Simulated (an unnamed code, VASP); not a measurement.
## One calculation of Si2Te3, two programs

```
Si Te
1.0
     6.12234    0.00000    0.00000
     0.00000    2.96897    0.00000
    -0.66295    0.00000    7.33328
Si Te
2 3
Direct
  0.32168 0.00000 0.57132
  0.67832 0.00000 0.42868
  0.93983 0.00000 0.74252
  0.50000 0.00000 0.00000
  0.06017 0.00000 0.25748
```

Alike in both runs: task relaxation of cell and atoms; functional PBE; k mesh 6 × 12 × 6; occupations gaussian, width 0.1 eV; no spin polarisation.

|  | VASP | unnamed code |
| --- | --- | --- |
| version | VASP 6.6.1 | unnamed code |
| potentials or method | VASP PAW PBE potentials, release 64 (Si, Te), cutoff 500 eV | scalar-relativistic, plane waves, PAW |
| valence electrons in the cell | 26 | 56 |

|  | VASP | unnamed code | unnamed code less VASP |
| --- | --- | --- | --- |
| gap on the k mesh at the Fermi level, each at its own relaxed structure (eV) | none | none | - |
| relaxed volume (Å³/atom) | 26.34 | 26.35 | +0.006 |
| relaxed cell length with the largest relative difference (Å) | 6.234 | 6.223 | -0.0112 |

A gap of «none» marks a metal or a gap that the smearing closes. VASP's potentials hold 26 valence electrons a cell and the unnamed code's 56, so a difference there can come from the potentials and not from the codes.

Neither program's run includes spin-orbit coupling.

How long it took:

- unnamed code: 6.0 min of wall time on 1 thread of an Arm Neoverse V1, started by `dft run input.yaml --threads 1 --pin off --max-ram 2560MiB --backend cpu --events-out ev --progress --plain --runs-dir out`.

Each time is that of a single run on a host shared with other jobs, which can slow it. The unnamed code's time covers its whole relaxation, of 8 steps. The unnamed code was a development build. These times show the scale of the cost.
